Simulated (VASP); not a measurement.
# AlGa24H9C3N24 in VASP: single point with PBEsol

Aim: the single point of AlGa24H9C3N24 with PBEsol.

Everything below comes from runs of VASP 6.6.1. Logs are shortened: lines on timing, memory, paths and dates and some standing lists are left out, and cuts for length are marked.

### 1 The cell of the first run

The cell holds a slab with vacuum, 61 atoms: a = 9.567 Å, b = 10.370 Å, c = 19.182 Å, α = 90.00°, β = 90.00°, γ = 90.00°.

### 2 Single point, PBEsol

The input, INCAR:

```
ALGO = Normal
EDIFF = 1E-6
ENCUT = 520
GGA = PS
GGA_COMPAT = False
ISIF = 2
ISMEAR = 0
LASPH = True
LCHARG = True
LELF = True
LREAL = Auto
LVHAR = True
LWAVE = False
NBANDS = 264
NELM = 120
NELMDL = -8
PREC = Accurate
SIGMA = 0.03
```

The input, KPOINTS:

```
k-points
0
Gamma
  1 1 1
```

The input, POSCAR:

```
AlGa24H9C3N24
1.0
    9.5670000000      0.0000000000      0.0000000000
    0.0000000000     10.3700000000      0.0000000000
    0.0000000000      0.0000000000     19.1823400000
Ga N Al C H
24 24 1 3 9
Direct
    0.1666670000      0.0000000000      0.1303280000
    0.0000000000      0.2500000000      0.1783190000
    0.0004000700      0.0038984000      0.2817507300
    0.1677903100      0.2676854000      0.3127894100
    0.1666670000      0.5000000000      0.1303280000
    0.0000000000      0.7500000000      0.1783190000
    0.0000464800      0.5022244900      0.2818100400
    0.1669604100      0.7660687900      0.3097604100
    0.5000000000      0.0000000000      0.1303280000
    0.3333330000      0.2500000000      0.1783190000
    0.3328692600      0.0039723100      0.2786567700
    0.4997529500      0.2689317800      0.3112988200
    0.5000000000      0.5000000000      0.1303280000
    0.3333330000      0.7500000000      0.1783190000
    0.3333155300      0.5052466600      0.2813285700
    0.4991508000      0.7587035200      0.3253017600
    0.8333330000      0.0000000000      0.1303280000
    0.6666670000      0.2500000000      0.1783190000
    0.6678044500      0.0039027700      0.2787610600
    0.8326023700      0.2677762600      0.3125507600
    0.8333330000      0.5000000000      0.1303280000
    0.6666670000      0.7500000000      0.1783190000
    0.6664879100      0.5052384200      0.2814908300
    0.8326066900      0.7660024400      0.3098698500
    0.1666670000      0.1885000000      0.1303280000
    0.0000000000      0.4385000000      0.1783190000
    0.0001914000      0.1895980400      0.2817833800
    0.1673265800      0.4429345400      0.3225452700
    0.1666670000      0.6885000000      0.1303280000
    0.0000000000      0.9385000000      0.1783190000
   -0.0001834000      0.6880102300      0.2804106600
    0.1680583400      0.9409017900      0.3208509000
    0.5000000000      0.1885000000      0.1303280000
    0.3333330000      0.4385000000      0.1783190000
    0.3335319500      0.1897229900      0.2795000000
    0.4998530800      0.4435744400      0.3222788700
    0.5000000000      0.6885000000      0.1303280000
    0.3333330000      0.9385000000      0.1783190000
    0.3358530200      0.6916076000      0.2801278700
    0.5004596500      0.9478552900      0.3257203900
    0.8333330000      0.1885000000      0.1303280000
    0.6666670000      0.4385000000      0.1783190000
    0.6664210900      0.1896875100      0.2800837800
    0.8326935800      0.4429490400      0.3225197400
    0.8333330000      0.6885000000      0.1303280000
    0.6666670000      0.9385000000      0.1783190000
    0.6633576100      0.6916516700      0.2807339800
    0.8327968100      0.9408183800      0.3204558900
    0.5000932300      1.0040708400      0.4238282200
    0.6755345800      1.0877580000      0.4553938700
    0.3309420100      1.1038199600      0.4509658400
    0.4916980300      0.7982075800      0.4433504400
    0.7707310100      1.0449025900      0.4333191400
    0.6758232400      1.1919114400      0.4433201200
    0.6827067900      1.0817445100      0.5126343700
    0.2348044100      1.0698634700      0.4254273900
    0.3150981700      1.0959607700      0.5077102100
    0.3434306300      1.2080173700      0.4408578700
    0.3905247100      0.8168986700      0.4188723200
    0.5966993100      0.8121178000      0.4221231700
    0.4872368700      0.7317053500      0.4870866500
```

Potentials or basis: VASP PAW PBE potentials, release 64 (Ga_d, N, Al, C, H).

Run with:

```sh
> cat potpaw_PBE.64/Ga_d/POTCAR potpaw_PBE.64/N/POTCAR potpaw_PBE.64/Al/POTCAR potpaw_PBE.64/C/POTCAR potpaw_PBE.64/H/POTCAR > POTCAR
> mpirun -np 1 vasp_gam > vasp.out
```

OUTCAR:

```text
EDIFF = 1E-6
   ENCUT = 520
   GGA = PS
   ISIF = 2
   ISMEAR = 0
   LASPH = True
   LREAL = Auto
   NELM = 120
   NELMDL = -8
   PREC = Accurate

 ion  position               nearest neighbor table
   1  0.167  0.000  0.130-  38 1.95  30 1.95  25 1.95
   2  0.000  0.250  0.178-  25 1.95  41 1.95  26 1.95  27 2.08
   3  0.000  0.004  0.282-  48 1.88  32 1.89  27 1.93  30 2.10
   4  0.168  0.268  0.313-  28 1.83  35 1.89  27 1.89
   5  0.167  0.500  0.130-  34 1.95  26 1.95  29 1.95
   6  0.000  0.750  0.178-  29 1.95  45 1.95  30 1.95  31 2.06
   7  0.000  0.502  0.282-  28 1.88  44 1.88  31 1.93  26 2.09
   8  0.167  0.766  0.310-  32 1.83  31 1.88  39 1.88
   9  0.500  0.000  0.130-  38 1.95  46 1.95  33 1.95
  10  0.333  0.250  0.178-  25 1.95  33 1.95  34 1.95  35 2.04
  11  0.333  0.004  0.279-  32 1.89  35 1.93  40 1.93  38 2.04
  12  0.500  0.269  0.311-  36 1.82  35 1.89  43 1.89
  13  0.500  0.500  0.130-  34 1.95  42 1.95  37 1.95
  14  0.333  0.750  0.178-  29 1.95  37 1.95  38 1.95  39 2.04
  15  0.333  0.505  0.281-  28 1.89  36 1.89  39 1.93  34 2.09
  16  0.499  0.759  0.325-  39 1.92  47 1.92  40 1.96  52 2.30
  17  0.833  0.000  0.130-  46 1.95  30 1.95  41 1.95
[... 19 lines left out ...]
  37  0.500  0.688  0.130-  14 1.95  22 1.95  13 1.95
  38  0.333  0.938  0.178-   1 1.95   9 1.95  14 1.95  11 2.04
  39  0.336  0.692  0.280-   8 1.88  16 1.92  15 1.93  14 2.04
  40  0.500  0.948  0.326-  19 1.93  11 1.93  16 1.96  49 1.97
  41  0.833  0.188  0.130-  18 1.95   2 1.95  17 1.95
  42  0.667  0.438  0.178-  21 1.95  13 1.95  18 1.95  23 2.10
  43  0.666  0.190  0.280-  20 1.89  12 1.89  19 1.93  18 2.05
  44  0.833  0.443  0.323-  20 1.83   7 1.88  23 1.89
  45  0.833  0.688  0.130-  22 1.95   6 1.95  21 1.95
  46  0.667  0.938  0.178-  17 1.95   9 1.95  22 1.95  19 2.04
  47  0.663  0.692  0.281-  24 1.88  16 1.92  23 1.93  22 2.06
  48  0.833  0.941  0.320-  24 1.82   3 1.88  19 1.89
  49  0.500  0.004  0.424-  40 1.97  50 1.98  51 1.99  52 2.17
  50  0.676  0.088  0.455-  53 1.10  55 1.10  54 1.10  49 1.98
  51  0.331  0.104  0.451-  56 1.10  57 1.10  58 1.10  49 1.99
  52  0.492  0.798  0.443-  61 1.09  59 1.09  60 1.09  49 2.17  16 2.30
  53  0.771  0.045  0.433-  50 1.10
  54  0.676  0.192  0.443-  50 1.10
  55  0.683  0.082  0.513-  50 1.10
  56  0.235  0.070  0.425-  51 1.10
  57  0.315  0.096  0.508-  51 1.10
  58  0.343  0.208  0.441-  51 1.10
  59  0.391  0.817  0.419-  52 1.09
  60  0.597  0.812  0.422-  52 1.09
  61  0.487  0.732  0.487-  52 1.09

  LATTYP: Found a simple orthorhombic cell.
 ALAT       =     9.5670000000
 B/A-ratio  =     1.0839343577
 C/A-ratio  =     2.0050527856

  Lattice vectors:

 A1 = (   9.5670000000,   0.0000000000,   0.0000000000)
 A2 = (   0.0000000000,  10.3700000000,   0.0000000000)
 A3 = (   0.0000000000,   0.0000000000,  19.1823400000)

Analysis of symmetry for initial positions (statically):
=====================================================================
 Subroutine PRICEL returns:
 Original cell was already a primitive cell.

 Routine SETGRP: Setting up the symmetry group for a
 simple orthorhombic supercell.

 Subroutine GETGRP returns: Found  1 space group operations
 (whereof  1 operations were pure point group operations)
 out of a pool of  8 trial point group operations.

The static configuration has the point symmetry C_1 .

Analysis of symmetry for dynamics (positions and initial velocities):
=====================================================================
 Subroutine PRICEL returns:
 Original cell was already a primitive cell.

 Routine SETGRP: Setting up the symmetry group for a
 simple orthorhombic supercell.

 Subroutine GETGRP returns: Found  1 space group operations
 (whereof  1 operations were pure point group operations)
 out of a pool of  8 trial point group operations.

The dynamic configuration has the point symmetry C_1 .

 Subroutine INISYM returns: Found  1 space group operations
[... 86 lines left out ...]
                 5           5
                 6           6
[... 53 lines left out ...]
                60          60
                61          61

----------------------------------------------------------------------------------------

 KPOINTS: k-points

Automatic generation of k-mesh.
 Grid dimensions read from file:
 generate k-points for:    1    1    1

 Generating k-lattice:

  Cartesian coordinates                     Fractional coordinates (reciprocal lattice)
     0.104525975  0.000000000  0.000000000     1.000000000  0.000000000  0.000000000
     0.000000000  0.096432015  0.000000000     0.000000000  1.000000000  0.000000000
     0.000000000  0.000000000  0.052131283     0.000000000  0.000000000  1.000000000

  Length of vectors
     0.104525975  0.096432015  0.052131283

  Shift w.r.t. Gamma in fractional coordinates (k-lattice)
     0.000000000  0.000000000  0.000000000

 Subroutine IBZKPT returns following result:
 ===========================================

 Found      1 irreducible k-points:

 Following reciprocal coordinates:
            Coordinates               Weight
  0.000000  0.000000  0.000000      1.000000
   k-points           NKPTS =      1   k-points in BZ     NKDIM =      1   number of bands    NBANDS=    264
   number of dos      NEDOS =    301   number of ions     NIONS =     61
   total plane-waves  NPLWV = 829440
   dimension x,y,z NGX =    72 NGY =   80 NGZ =  144
   dimension x,y,z NGXF=   144 NGYF=  160 NGZF=  288
   ions per type =              24  24   1   3   9
   NGX,Y,Z   is equivalent  to a cutoff of  12.51, 12.83, 12.48 a.u.
   NGXF,Y,Z  is equivalent  to a cutoff of  25.02, 25.65, 24.96 a.u.
 SYSTEM =  unknown system
   PREC   = accura    normal or accurate (medium, high low for compatibility)
   ISTART =      0    job   : 0-new  1-cont  2-samecut
   ICHARG =      2    charge: 1-file 2-atom 10-const
   ISPIN  =      1    spin polarized calculation?
   LNONCOLLINEAR =      F non collinear calculations
   LSORBIT =      F    spin-orbit coupling
   LASPH  =      T    aspherical Exc in radial PAW
   ENCUT  =  520.0 eV  38.22 Ry    6.18 a.u.  17.79 19.28 35.67*2*pi/ulx,y,z
   NELM   =    120;   NELMIN=  2; NELMDL= -8     # of ELM steps
   EDIFF  = 0.1E-05   stopping-criterion for ELM
   LREAL  =      T    real-space projection
   EDIFFG = 0.1E-04   stopping-criterion for IOM
   NSW    =      0    number of steps for IOM
   IBRION =     -1    ionic relax: 0-MD 1-quasi-New 2-CG
   NFREE  =      0    steps in history (QN), initial steepest desc. (CG)
   ISIF   =      2    stress and relaxation
   ISYM   =      2    0-nonsym 1-usesym 2-fastsym
   POTIM  = 0.5000    time-step for ionic-motion
   TEBEG  =    0.0;   TEEND  =   0.0 temperature during run
   PSTRESS=    0.0 pullay stress
   NELECT =     456.0000    total number of electrons
   NUPDOWN=      -1.0000    fix difference up-down
   EMIN   =  10.00;   EMAX   =-10.00  energy-range for DOS
   EFERMI =   0.00;   METHOD = LEGACY
   ISMEAR =     0;   SIGMA  =   0.03  broadening in eV -4-tet -1-fermi 0-gaus
   EFERMI_NEDOS =   21; number of points for ismear=-14 and -15
   IALGO  =     38    algorithm
   IMIX   =      4    mixing-type and parameters
     AMIX     =   0.40;   BMIX     =  1.00
     AMIX_MAG =   1.60;   BMIX_MAG =  1.00
  volume/ion in A,a.u.               =      31.20       210.53
  Fermi-wavevector in a.u.,A,eV,Ry     =   1.016821  1.921513 14.067396  1.033924
  Thomas-Fermi vector in A             =   2.150186
   LORBIT       =      0    0 simple, 1 ext, 2 COOP (PROOUT), +10 PAW based schemes
   GGA     = PS    functional components
   LHFCALC =     F    Hartree Fock is set to
   AEXX    =    0.0000 exact exchange contribution
   IVDW    =     0    specifies the selected vdW correction
   LEPSILON=     F    determine dielectric tensor
   LRPA    =     F    only Hartree local field effects (RPA)
 non-spin polarized calculation
 Gauss-broadening in eV      SIGMA  =   0.03
  energy-cutoff  :      520.00
  volume of cell :     1903.08
 maximum number of plane-waves:     25614
 NGX is ok and might be reduce to    70
   NGX = 35   NGY = 39   NGZ = 71

 number of electron     455.9999938 magnetization

 Free energy of the ion-electron system (eV)
  ---------------------------------------------------
  ext. energy  EPLUGINS =         0.00000000
  ---------------------------------------------------
  free energy    TOTEN  =      -354.81347762 eV

  energy without entropy =     -354.81347762  energy(sigma->0) =     -354.81347762

 E-fermi :  -1.6087     XC(G=0):  -4.6679

 val. band max:       -1.7700076380   @ k =   0.0000   0.0000   0.0000
 cond. band min:      -0.9706098899   @ k =   0.0000   0.0000   0.0000
 fundamental gap:      0.7993977481
 Fermi energy:        -1.6087279931

 k-point     1 :       0.0000    0.0000    0.0000
  band No.  band energies     occupation
      1     -17.9818      2.00000
      2     -17.7400      2.00000
      3     -17.5858      2.00000
      4     -17.5570      2.00000
      5     -17.4773      2.00000
      6     -17.4410      2.00000
[... 232 lines left out ...]
    239       1.3164      0.00000
    240       1.9039      0.00000
 [bands above 240 left out]

------------------------ aborting loop because EDIFF is reached ----------------------------------------

  FORCE on cell =-STRESS in cart. coord.  units (eV):
  Direction    XX          YY          ZZ          XY          YZ          ZX
  --------------------------------------------------------------------------------------
  -------------------------------------------------------------------------------------
  Total        2.2156426    -16.7332469    -21.8769764      0.0944803     -6.6847652      0.0326984
  in kB        1.8653236    -14.0875246    -18.4179702      0.0795419     -5.6278255      0.0275284
  external PRESSURE =     -10.2133904 kB  Pullay stress =       0.0000000 kB

 VOLUME and BASIS-vectors are now :
 -----------------------------------------------------------------------------
  energy-cutoff  :      520.00
  volume of cell :     1903.08
      direct lattice vectors                 reciprocal lattice vectors
     9.567000000  0.000000000  0.000000000     0.104525975  0.000000000  0.000000000
     0.000000000 10.370000000  0.000000000     0.000000000  0.096432015  0.000000000
     0.000000000  0.000000000 19.182340000     0.000000000  0.000000000  0.052131283

 POSITION                                       TOTAL-FORCE (eV/Angst)
 -----------------------------------------------------------------------------------
      1.59450      0.00000      2.50000        -0.106016      1.760791      2.024208
      0.00000      2.59250      3.42058         0.014249     -0.842854     -1.492394
      0.00383      0.04043      5.40464         0.000324     -0.008985      0.015722
      1.60525      2.77590      6.00003         0.005864      0.084320     -0.192874
      1.59450      5.18500      2.50000         0.020550      1.697464      2.052553
      0.00000      7.77750      3.42058         0.000208     -0.920030     -1.673020
[... 53 lines left out ...]
      5.70862      8.42166      8.09731         0.179519      0.051607     -0.095253
      4.66140      7.58778      9.34346         0.000025     -0.108273      0.130692
 -----------------------------------------------------------------------------------
    total drift:                                0.004844      0.009140     -0.002166

  FREE ENERGIE OF THE ION-ELECTRON SYSTEM (eV)
  ---------------------------------------------------
  free  energy   TOTEN  =      -354.8134776209 eV

  energy  without entropy=     -354.8134776209  energy(sigma->0) =     -354.81347762
```

Wall time 58 min (1 thread of Intel Xeon 8259CL, shared host); peak memory 1.6 GiB.

What came out:

```
Free energy            : -354.8135 eV
Largest force          : 2.689 eV/Å
Band gap on the k mesh : 0.80 eV
```

Forces in eV/Å, atoms in the order of the input:
```
Ga  -0.106  1.761  2.024
Ga   0.014 -0.843 -1.492
Ga   0.000 -0.009  0.016
Ga   0.006  0.084 -0.193
Ga   0.021  1.697  2.053
Ga   0.000 -0.920 -1.673
Ga  -0.001 -0.011  0.033
Ga   0.007  0.082 -0.202
Ga   0.000  1.779  1.920
Ga  -0.020 -0.764 -1.593
Ga  -0.010  0.006  0.064
Ga  -0.001  0.067 -0.155
Ga  -0.003  1.764  2.016
Ga   0.234 -0.986 -1.382
Ga   0.000 -0.015  0.033
Ga   0.000  0.074 -0.047
Ga   0.105  1.752  2.037
Ga   0.006 -0.767 -1.574
Ga   0.005  0.006  0.059
Ga  -0.006  0.089 -0.191
Ga  -0.018  1.692  2.060
Ga  -0.249 -0.985 -1.353
Ga   0.000 -0.013  0.033
Ga  -0.001  0.081 -0.203
N   -0.008 -0.643  0.740
N   -0.003 -0.303 -0.916
N    0.001  0.029  0.029
N   -0.005 -0.109 -0.238
N   -0.036 -0.530  0.768
N    0.010 -0.258 -0.904
N   -0.001  0.039  0.030
N   -0.008 -0.100 -0.220
N    0.010 -0.665  0.726
N   -0.012 -0.249 -0.936
N   -0.007  0.037  0.034
N   -0.001 -0.107 -0.245
N    0.009 -0.559  0.692
N    0.127 -0.279 -0.842
N   -0.042  0.008  0.044
N   -0.008 -0.067 -0.155
N   -0.001 -0.638  0.753
N    0.013 -0.247 -0.921
N    0.009  0.037  0.012
N    0.006 -0.110 -0.238
N    0.022 -0.527  0.780
N   -0.117 -0.275 -0.842
N    0.043  0.007  0.030
N    0.002 -0.100 -0.207
Al  -0.004  0.014  0.011
C   -0.173 -0.073 -0.075
C    0.164 -0.106 -0.062
C    0.013  0.057 -0.098
H    0.132 -0.085 -0.077
H   -0.018  0.134 -0.024
H    0.006 -0.008  0.126
H   -0.135 -0.071 -0.090
H   -0.013 -0.012  0.129
H    0.028  0.135 -0.027
H   -0.164  0.062 -0.113
H    0.180  0.052 -0.095
H    0.000 -0.108  0.131
```

Levels at points of the mesh, in eV from the valence-band top:
| k point | band 226 | band 227 | band 228 | band 229 | band 230 | band 231 |
| --- | --- | --- | --- | --- | --- | --- |
| (0.00, 0.00, 0.00) | -0.30 | -0.25 | 0.00 | 0.80 | 1.60 | 1.85 |

Caveat: the k points lie up to 0.66 Å⁻¹ apart; there is no dipole correction, which matters where the two faces differ; semilocal functionals underestimate gaps, and a narrow one can read as zero; the PAW data sets were made with another functional, which shifts forces and pressure a little.
